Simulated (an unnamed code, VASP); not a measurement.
Two plane-wave programs on SF

```
CELL_PARAMETERS angstrom
0.00000 2.40616 2.40616
2.40616 0.00000 2.40616
2.40616 2.40616 0.00000
ATOMIC_POSITIONS crystal
S 0.50000 0.50000 0.50000
F 0.00000 0.00000 0.00000
```

Alike in both runs: task single point; functional PBEsol; k mesh 6 × 6 × 6; occupations gaussian, width 0.0136 eV; no spin polarisation.

```csv
,VASP,unnamed code
version,VASP 6.6.1,unnamed code
potentials or method,"VASP PAW PBE potentials, release 64 (S, F), cutoff 600 eV",PAW plane waves
valence electrons in the cell,13,13
```

|  | VASP | unnamed code | unnamed code less VASP |
| --- | --- | --- | --- |
| gap on the k mesh at the Fermi level (eV) | none | none | - |
| pressure (GPa) | 4.0 | 4.1 | +0.18 |

VASP's potentials were made for PBE, not for PBEsol. A gap of «none» marks a metal or a gap that the smearing closes.

The k mesh is coarse, so the values compare programs but aren't converged.

Run times:

|  | VASP | unnamed code |
| --- | --- | --- |
| wall time | not given | 0.73 s |
| run on | 1 core | 1 thread |
| processor | Intel Xeon 8259CL | Arm Neoverse V2 |
| launch command | `mpirun -np 1 vasp_std > vasp.out` | `dft run input.yaml --threads 1 --pin off --max-ram 2560MiB --backend cpu --events-out ev --progress --plain --runs-dir out` |

Each run was timed once on a shared host, so it is rough. A time includes anything else that the run computed. The unnamed code was a development build. These times show the scale of the cost.
